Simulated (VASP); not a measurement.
Set up this calculation in VASP 6.6.1, as the native input.

```
Task                   : single point
Functional             : PBE
Potentials or basis    : VASP PAW PBE potentials, release 64 (Au)
Cutoff                 : 400 eV
k mesh                 : 9 × 9 × 1
Occupations            : fermi-dirac, width 0.03 eV
Spin                   : non-collinear spin, zero start, spin-orbit coupling
Starting moments       : [[0.0, 0.0, 0.0], [0.0, 0.0, 0.0]] μB
Dipole correction      : yes
Further INCAR settings : ALGO = Normal; EDIFF = 1e-06; NBANDS = 34; NELMDL = -8
```

The structure of Au lies in POSCAR:

```
Au
1.0
    4.4741367660      0.0000000000      0.0000000000
   -2.2370683830      3.8747160994      0.0000000000
    0.0000000000      0.0000000000     16.0000000000
Au
2
Direct
    0.3333333333      0.6666666667      0.5000000000
    0.6666666667      0.3333333333      0.5000000000
```

These files were run (other wordings do the same):

INCAR

```
PREC     = Accurate       # precision mode
ENCUT    = 400            # plane-wave cutoff, eV
EDIFF    = 1E-6           # SCF threshold, eV
ISMEAR   = -1             # smearing method
SIGMA    = 0.03           # smearing width, eV
LREAL    = F              # projectors in reciprocal space
LASPH    = T              # aspherical terms in the spheres
NELM     = 200            # most SCF steps
ALGO     = Normal         # electronic algorithm
ISIF     = 2              # what is computed and relaxed
LWAVE    = F              # write WAVECAR
LCHARG   = T              # write CHGCAR
LNONCOLLINEAR= T              # non-collinear magnetism
MAGMOM   = 0 0 0 0 0 0    # initial moments
LORBIT   = 11             # projections on sites
LSORBIT  = T              # spin-orbit coupling
GGA_COMPAT= F            
LORBMOM  = T            
LMAXMIX  = 4              # l up to which the mixer works
LDIPOL   = T            
IDIPOL   = 3            
DIPOL    = 0.5 0.5 0.500
GGA      = PE             # functional
LVHAR    = T            
LVACPOTAV= T            
NBANDS   = 34             # bands
NELMDL   = -8
```

KPOINTS

```
regular mesh
0
Gamma
  9 9 1
```

Potentials or basis: VASP PAW PBE potentials, release 64 (Au).

Run with:

```sh
$ cat potpaw_PBE.64/Au/POTCAR > POTCAR
$ mpirun -np 1 vasp_ncl > vasp.out
```

It gave:

The net moment is 0.00 μB per cell and the valence electrons inside the program's atomic spheres are Au 9.61.

Wall time 5.8 min on 1 thread of Oxide Virtual Turin-like Processor, on a shared host, peak memory 0.67 GiB.
